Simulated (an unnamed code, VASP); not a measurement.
## RbNbCl3 in VASP and in the unnamed code

```
CELL_PARAMETERS angstrom
-4.69863 0.00000 0.00000
0.00000 -3.42687 3.45138
0.00000 3.42687 3.45138
ATOMIC_POSITIONS crystal
Rb 0.00000 0.00000 0.00000
Nb 0.50000 0.52060 0.52060
Cl 0.00000 0.46440 0.46440
Cl 0.50000 0.96320 0.49060
Cl 0.50000 0.49060 0.96320
```

Alike in both runs: task single point; functional r2SCAN; k mesh 7 × 7 × 7; no spin polarisation.

|  | VASP | unnamed code |
| --- | --- | --- |
| version | VASP 6.6.1 | unnamed code |
| potentials or method | VASP PAW PBE potentials, release 64 (Rb_sv, Nb_sv, Cl), cutoff 520 eV | PAW plane waves |
| occupations | fermi-dirac, width 0.1 eV | fermi-dirac |
| valence electrons in the cell | 43 | 43 |

The unnamed code gave:

```
pressure (GPa)                                                : 13.3
traceless stress, the component that is largest in VASP (GPa) : -3.32
rms of the force components (eV/Å)                            : 2.544
```

Task: What did VASP give for the same quantities?

Result: Pressure (GPa): 13.2; traceless stress, the component that is largest in VASP (GPa): -3.23; rms of the force components (eV/Å): 2.521.

VASP's potentials were made for PBE, not for r2SCAN. Atom by atom the forces differ by 0.024 eV/Å (rms over components).
